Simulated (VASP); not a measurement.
# Ni (Fm-3m) in VASP: further runs

Runs on Ni. Level: LDA. Tasks: single point.

Everything below comes from runs of VASP 6.6.1. Logs are shortened: lines on timing, memory, paths and dates and some standing lists are left out, and cuts for length are marked.

### 1 The cell of the first run

Symmetry: Fm-3m, No. 225, cubic system. Conventional cell: a = 3.421 Å, b = 3.421 Å, c = 3.421 Å, α = 90.00°, β = 90.00°, γ = 90.00°. Ni (site symmetry m-3m) has 12 Ni at 2.42 Å within 3.2 Å.

### 2 Single point, LDA

Input file INCAR:

```
SYSTEM = Ni
ALGO = Normal
EDIFF = 1E-6
ENCUT = 600
GGA_COMPAT = .FALSE.
ISIF = 2
ISMEAR = -1
LASPH = .TRUE.
LCHARG = .FALSE.
LREAL = .FALSE.
LWAVE = .FALSE.
NBANDS = 11
NELM = 120
PREC = Accurate
SIGMA = 1.0
```

Input file KPOINTS:

```
k-points
0
G
  16 16 16
  0 0 0
```

Input file POSCAR:

```
Ni
1.0
    0.0000000000      1.7104399105      1.7104399105
    1.7104399105      0.0000000000      1.7104399105
    1.7104399105      1.7104399105      0.0000000000
Ni
1
Direct
    0.0000000000      0.0000000000      0.0000000000
```

Potentials or basis: VASP PAW LDA potentials, release 64 (Ni).

Launch:

```console
cat potpaw_LDA.64/Ni/POTCAR > POTCAR
mpirun -np 1 vasp_std > vasp.out
```

OUTCAR:

```text
SYSTEM = Ni
   EDIFF = 1E-6
   ENCUT = 600
   ISIF = 2
   ISMEAR = -1
   LASPH = .TRUE.
   LREAL = .FALSE.
   NELM = 120
   PREC = Accurate

 ion  position               nearest neighbor table
   1  0.000  0.000  0.000-

  LATTYP: Found a face centered cubic cell.
 ALAT       =     3.4208798210

  Lattice vectors:

 A1 = (   0.0000000000,   1.7104399105,   1.7104399105)
 A2 = (   1.7104399105,   0.0000000000,   1.7104399105)
 A3 = (   1.7104399105,   1.7104399105,   0.0000000000)

Analysis of symmetry for initial positions (statically):
=====================================================================
 Subroutine PRICEL returns:
 Original cell was already a primitive cell.

 Routine SETGRP: Setting up the symmetry group for a
 face centered cubic supercell.

 Subroutine GETGRP returns: Found 48 space group operations
 (whereof 48 operations were pure point group operations)
 out of a pool of 48 trial point group operations.

The static configuration has the point symmetry O_h .

Analysis of symmetry for dynamics (positions and initial velocities):
=====================================================================
 Subroutine PRICEL returns:
 Original cell was already a primitive cell.

 Routine SETGRP: Setting up the symmetry group for a
 face centered cubic supercell.

 Subroutine GETGRP returns: Found 48 space group operations
 (whereof 48 operations were pure point group operations)
 out of a pool of 48 trial point group operations.

The dynamic configuration has the point symmetry O_h .

 Subroutine INISYM returns: Found 48 space group operations
 (whereof 48 operations are pure point group operations),
 and found     1 'primitive' translations

----------------------------------------------------------------------------------------

                                     Primitive cell

  volume of cell :      10.0081

  direct lattice vectors                    reciprocal lattice vectors
     0.000000000  1.710439911  1.710439911    -0.292322459  0.292322459  0.292322459
     1.710439911  0.000000000  1.710439911     0.292322459 -0.292322459  0.292322459
     1.710439911  1.710439911  0.000000000     0.292322459  0.292322459 -0.292322459

  length of vectors
     2.418927319  2.418927319  2.418927319     0.506317351  0.506317351  0.506317351

  position of ions in fractional coordinates (direct lattice)
     0.000000000  0.000000000  0.000000000

  ion indices of the primitive-cell ions
   primitive index   ion index
                 1           1

----------------------------------------------------------------------------------------

 KPOINTS: k-points

Automatic generation of k-mesh.
 Grid dimensions read from file:
 generate k-points for:   16   16   16

 Generating k-lattice:

  Cartesian coordinates                     Fractional coordinates (reciprocal lattice)
    -0.018270154  0.018270154  0.018270154     0.062500000  0.000000000  0.000000000
     0.018270154 -0.018270154  0.018270154     0.000000000  0.062500000  0.000000000
     0.018270154  0.018270154 -0.018270154     0.000000000  0.000000000  0.062500000

  Length of vectors
     0.031644834  0.031644834  0.031644834

  Shift w.r.t. Gamma in fractional coordinates (k-lattice)
     0.000000000  0.000000000  0.000000000

 Subroutine IBZKPT returns following result:
 ===========================================

 Found    145 irreducible k-points:

 Following reciprocal coordinates:
            Coordinates               Weight
  0.000000  0.000000  0.000000      1.000000
  0.062500  0.000000  0.000000      8.000000
  0.125000  0.000000  0.000000      8.000000
  0.187500  0.000000  0.000000      8.000000
  0.250000  0.000000  0.000000      8.000000
  0.312500  0.000000  0.000000      8.000000
[... 16 lines left out ...]
 -0.125000  0.062500  0.000000     24.000000
 -0.062500  0.062500  0.000000     12.000000
 [... further k-points ...]
   k-points           NKPTS =    145   k-points in BZ     NKDIM =    145   number of bands    NBANDS=     11
   number of dos      NEDOS =    301   number of ions     NIONS =      1
   total plane-waves  NPLWV =   8000
   dimension x,y,z NGX =    20 NGY =   20 NGZ =   20
   dimension x,y,z NGXF=    40 NGYF=   40 NGZF=   40
   ions per type =               1
   NGX,Y,Z   is equivalent  to a cutoff of  13.75, 13.75, 13.75 a.u.
   NGXF,Y,Z  is equivalent  to a cutoff of  27.49, 27.49, 27.49 a.u.
 SYSTEM =  Ni
   PREC   = accura    normal or accurate (medium, high low for compatibility)
   ISTART =      0    job   : 0-new  1-cont  2-samecut
   ICHARG =      2    charge: 1-file 2-atom 10-const
   ISPIN  =      1    spin polarized calculation?
   LNONCOLLINEAR =      F non collinear calculations
   LSORBIT =      F    spin-orbit coupling
   LASPH  =      T    aspherical Exc in radial PAW
   ENCUT  =  600.0 eV  44.10 Ry    6.64 a.u.   4.83  4.83  4.83*2*pi/ulx,y,z
   NELM   =    120;   NELMIN=  2; NELMDL= -5     # of ELM steps
   EDIFF  = 0.1E-05   stopping-criterion for ELM
   LREAL  =      F    real-space projection
   EDIFFG = 0.1E-04   stopping-criterion for IOM
   NSW    =      0    number of steps for IOM
   IBRION =     -1    ionic relax: 0-MD 1-quasi-New 2-CG
   NFREE  =      0    steps in history (QN), initial steepest desc. (CG)
   ISIF   =      2    stress and relaxation
   ISYM   =      2    0-nonsym 1-usesym 2-fastsym
   POTIM  = 0.5000    time-step for ionic-motion
   TEBEG  =    0.0;   TEEND  =   0.0 temperature during run
   PSTRESS=    0.0 pullay stress
   NELECT =      10.0000    total number of electrons
   NUPDOWN=      -1.0000    fix difference up-down
   EMIN   =  10.00;   EMAX   =-10.00  energy-range for DOS
   EFERMI =   0.00;   METHOD = LEGACY
   ISMEAR =    -1;   SIGMA  =   1.00  broadening in eV -4-tet -1-fermi 0-gaus
   EFERMI_NEDOS =   21; number of points for ismear=-14 and -15
   IALGO  =     38    algorithm
   IMIX   =      4    mixing-type and parameters
     AMIX     =   0.40;   BMIX     =  1.00
     AMIX_MAG =   1.60;   BMIX_MAG =  1.00
  volume/ion in A,a.u.               =      10.01        67.54
  Fermi-wavevector in a.u.,A,eV,Ry     =   1.636655  3.092829 36.445082  2.678638
  Thomas-Fermi vector in A             =   2.727925
   LORBIT       =      0    0 simple, 1 ext, 2 COOP (PROOUT), +10 PAW based schemes
   GGA     = CA    functional components
   LHFCALC =     F    Hartree Fock is set to
   AEXX    =    0.0000 exact exchange contribution
   IVDW    =     0    specifies the selected vdW correction
   LEPSILON=     F    determine dielectric tensor
   LRPA    =     F    only Hartree local field effects (RPA)
 non-spin polarized calculation
  energy-cutoff  :      600.00
  volume of cell :       10.01
 maximum number of plane-waves:       343
   NGX =  9   NGY =  9   NGZ =  9

 number of electron      10.0000000 magnetization

 number of electron       9.9999993 magnetization

 Free energy of the ion-electron system (eV)
  ---------------------------------------------------
  ext. energy  EPLUGINS =         0.00000000
  ---------------------------------------------------
  free energy    TOTEN  =        -8.45450538 eV

  energy without entropy =       -5.38255001  energy(sigma->0) =       -6.91852769

 E-fermi :  11.0866     XC(G=0): -14.1358

 val. band max:       11.0112265216   @ k =   0.4375   0.3750   0.0625
 cond. band min:      11.1777127162   @ k =   0.4375   0.1875   0.0000
 fundamental gap:      0.1664861946
 Fermi energy:        11.0866490198

 k-point     1 :       0.0000    0.0000    0.0000
  band No.  band energies     occupation
      1       0.7264      1.99994
      2       7.9343      1.91801
      3       7.9343      1.91801
      4       7.9343      1.91801
      5       9.1722      1.74303
      6       9.1722      1.74303
      7      34.7624      0.00000
      8      39.2013      0.00000
      9      39.2013      0.00000
     10      39.2013      0.00000
     11      42.5291      0.00000

 k-point     2 :       0.0625    0.0000    0.0000
  band No.  band energies     occupation
      1       0.8892      1.99993
      2       7.8869      1.92165
      3       7.9735      1.91486
      4       7.9735      1.91486
      5       9.1550      1.74686
      6       9.1550      1.74686
      7      34.3463      0.00000
      8      37.3355      0.00000
      9      38.8848      0.00000
     10      38.8848      0.00000
     11      43.0101      0.00000

 k-point     3 :       0.1250    0.0000    0.0000
  band No.  band energies     occupation
      1       1.3678      1.99988
      2       7.7619      1.93054
      3       8.0708      1.90657
      4       8.0708      1.90657
      5       9.1238      1.75369
      6       9.1238      1.75369
      7      32.1648      0.00000
      8      36.0137      0.00000
      9      38.2688      0.00000
     10      38.2688      0.00000
     11      43.4867      0.00000

 k-point     4 :       0.1875    0.0000    0.0000
  band No.  band energies     occupation
      1       2.1276      1.99974
      2       7.6110      1.93998
      3       8.1595      1.89835
      4       8.1595      1.89835
      5       9.1427      1.74958
      6       9.1427      1.74958
      7      28.9440      0.00000
      8      35.5339      0.00000
      9      37.6728      0.00000
     10      37.6728      0.00000
     11      43.5030      0.00000
[... 239 lines left out ...]
 k-point    22 :      -0.1875    0.0625    0.0000
  band No.  band energies     occupation
      1       2.5636      1.99960
      2       7.5080      1.94569
      3       8.1765      1.89670
      4       8.2341      1.89090
      5       8.9919      1.78079
      6       9.3690      1.69566
      7      27.9512      0.00000
      8      33.3505      0.00000
      9      37.4022      0.00000
     10      39.7291      0.00000
     11      41.6422      0.00000

 k-point    23 :      -0.1250    0.0625    0.0000
  band No.  band energies     occupation
      1       1.7307      1.99983
      2       7.6545      1.93739
      3       8.1433      1.89989
      4       8.1464      1.89961
      5       8.9890      1.78135
      6       9.2381      1.72791
      7      31.2091      0.00000
      8      34.0281      0.00000
      9      37.7668      0.00000
     10      39.9786      0.00000
     11      41.8673      0.00000

 k-point    24 :      -0.0625    0.0625    0.0000
  band No.  band energies     occupation
      1       1.1573      1.99990
      2       7.8011      1.92786
      3       8.0304      1.91010
      4       8.0496      1.90844
      5       9.0733      1.76438
      6       9.1900      1.73902
      7      33.6099      0.00000
      8      35.5576      0.00000
      9      37.8463      0.00000
     10      39.8110      0.00000
     11      42.6040      0.00000

 [... further k-points ...]

------------------------ aborting loop because EDIFF is reached ----------------------------------------

  FORCE on cell =-STRESS in cart. coord.  units (eV):
  Direction    XX          YY          ZZ          XY          YZ          ZX
  --------------------------------------------------------------------------------------
  -------------------------------------------------------------------------------------
  Total        1.4141174      1.4141174      1.4141174     -0.0000000     -0.0000000      0.0000000
  in kB      226.3823647    226.3823647    226.3823647     -0.0000000     -0.0000000      0.0000000
  external PRESSURE =     226.3823647 kB  Pullay stress =       0.0000000 kB

 VOLUME and BASIS-vectors are now :
 -----------------------------------------------------------------------------
  energy-cutoff  :      600.00
  volume of cell :       10.01
      direct lattice vectors                 reciprocal lattice vectors
     0.000000000  1.710439911  1.710439911    -0.292322459  0.292322459  0.292322459
     1.710439911  0.000000000  1.710439911     0.292322459 -0.292322459  0.292322459
     1.710439911  1.710439911  0.000000000     0.292322459  0.292322459 -0.292322459

 POSITION                                       TOTAL-FORCE (eV/Angst)
 -----------------------------------------------------------------------------------
      0.00000      0.00000      0.00000         0.000000      0.000000      0.000000
 -----------------------------------------------------------------------------------
    total drift:                                0.000000     -0.000000      0.000000

  FREE ENERGIE OF THE ION-ELECTRON SYSTEM (eV)
  ---------------------------------------------------
  free  energy   TOTEN  =        -8.4545053759 eV

  energy  without entropy=       -5.3825500104  energy(sigma->0) =       -6.91852769
```

Run time: 14 s. Hardware: 1 thread of Intel Xeon 8481C, shared host; peak memory 0.13 GiB.

What came out:

* Free energy: -8.4545 eV
* Pressure: 22.6 GPa
* Band gap on the k mesh: zero (bands 5 and 6 overlap by 1.11 eV)

Levels at points of the mesh, in eV from the Fermi level:
```tsv
k point	band 1	band 2	band 3	band 4	band 5	band 6	band 7	band 8	band 9	band 10
(0.00, 0.00, 0.00)	-10.36	-3.15	-3.15	-3.15	-1.91	-1.91	23.68	28.11	28.11	28.11
(0.50, 0.00, 0.00)	-5.93	-3.21	-3.21	-1.20	-1.07	-1.07	5.68	22.15	25.29	25.29
(0.50, 0.50, 0.00)	-5.84	-5.21	-1.09	-0.86	-0.86	1.73	9.34	14.79	14.79	20.19
```

Caveat: the cell stands under pressure; so wide a smearing shifts energies and pressures; the run has no spin polarisation.

(Part 1 of 3 ends here.)

The gap in the log of VASP goes by the Fermi energy; the results here count the filled bands.